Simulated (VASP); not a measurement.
Wanted: the native input for a VASP 6.6.1 run.

| Quantity | Value |
| --- | --- |
| Task | single point |
| Functional | PBEsol |
| Potentials or basis | VASP PAW PBE potentials, release 64 (Ta_pv, O) |
| Cutoff | 520 eV |
| k mesh | 12 × 12 × 6 |
| Occupations | gaussian, width 0.01 eV |
| Spin | no spin polarisation |
| Dipole correction | no |
| Further INCAR settings | ALGO = Normal; EDIFF = 1e-06; NBANDS = 33 |

The structure of Ta4O lies in POSCAR:

```
Ta4O
1.0
    3.2574970000      0.0000000000      0.0000000000
    0.0000000000      3.2574970000      0.0000000000
    0.0000000000      0.0000000000      7.4093410000
Ta O
4 1
Direct
    0.0000000000      0.0000000000      0.5000000000
    0.5000000000      0.5000000000      0.7831580000
    0.5000000000      0.5000000000      0.2168420000
    0.0000000000      0.0000000000      0.0000000000
    0.5000000000      0.5000000000      0.5000000000
```

One way to write it, as run:

INCAR

```
ALGO = Normal
EDIFF = 1E-6
ENCUT = 520
GGA = PS
ISIF = 2
ISMEAR = 0
LASPH = T
LCHARG = F
LREAL = F
LWAVE = F
NBANDS = 33
NELM = 80
PREC = Accurate
SIGMA = 0.01
```

KPOINTS

```
k-points
0
Gamma
  12 12 6
```

Potentials or basis: VASP PAW PBE potentials, release 64 (Ta_pv, O).

Run with:

```bash
$ cat potpaw_PBE.64/Ta_pv/POTCAR potpaw_PBE.64/O/POTCAR > POTCAR
$ mpirun -np 1 vasp_std > vasp.out
```

It gave:

```yaml
Pressure: -7.9 GPa
Largest_force: 0.044 eV/Å
Band_gap_on_the_k_mesh: zero (bands 25 and 26 overlap by 0.98 eV)
```

Caveat: the cell stands under tension; the PAW data sets were made with another functional, which shifts forces and pressure a little; spin-orbit coupling is left out, which moves the levels of the heavy elements.

It took 100 s on 1 thread of AMD EPYC 9R45 96-Core Processor (Zen 5), on a shared host, peak memory 0.31 GiB.
